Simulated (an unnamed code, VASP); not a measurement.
**Al2O3: VASP beside the unnamed code**

```
CELL_PARAMETERS angstrom
5.68595 -3.36172 0.00000
5.47858 2.99766 0.00000
0.00000 0.00000 4.94087
ATOMIC_POSITIONS crystal
Al 0.99265 0.67174 0.93120
Al 0.32826 0.00735 0.93120
Al 0.67174 0.99265 0.43120
Al 0.00735 0.32826 0.43120
O 0.78117 0.21883 0.49135
O 0.89844 0.65882 0.58700
O 0.34118 0.10156 0.58700
O 0.65882 0.89844 0.08700
O 0.10156 0.34118 0.08700
O 0.21883 0.78117 0.99135
```

Change from the starting cell: engineering shear strain xy -0.0750, equal normal strain along x and y +0.1500.

Alike in both runs: task single point; functional PBEsol; k mesh 6 × 6 × 6; occupations gaussian, width 0.05 eV; no spin polarisation.

|  | VASP | unnamed code |
| --- | --- | --- |
| version | VASP 6.6.1 | unnamed code |
| potentials or method | VASP PAW PBE potentials, release 64 (Al, O) | scalar-relativistic, plane waves, PAW |
| plane-wave cutoff (eV) | 600 | 520 |
| valence electrons in the cell | 48 | 48 |

The unnamed code gave:

* gap on the k mesh at the Fermi level (eV): 1.75
* least direct gap on the mesh (eV): 1.75
* pressure (GPa): -23.2
* traceless stress, the component that is largest in VASP (GPa): -13.64
* rms of the force components (eV/Å): 0.723

Task: Estimate VASP's values.

Result: gap on the k mesh at the Fermi level (eV): 1.74; least direct gap on the mesh (eV): 1.75; pressure (GPa): -23.3; traceless stress, the component that is largest in VASP (GPa): -13.63; rms of the force components (eV/Å): 0.725.

VASP's potentials were made for PBE, not for PBEsol, and the unnamed code warns of the same on its side. Atom by atom the forces differ by 0.011 eV/Å (rms over components). With one functional, cell and mesh, what is left measures potentials, basis and numerics.

Cost of the runs:

|  | VASP | unnamed code |
| --- | --- | --- |
| wall time | not given | 5.5 s |
| run on | 1 core | 4 threads |
| processor | Intel Xeon 8259CL | AMD EPYC 9R45 (Zen 5) |
| launch command | `mpirun -np 1 vasp_std > vasp.out` | `dft run input.yaml --threads 4 --pin off --max-ram 8192MiB --backend cpu --events-out ev --progress --plain --runs-dir out` |

Each run was timed once on a host shared with other jobs, which can slow it. A run may also have computed things that aren't shown. The unnamed code was a development build.
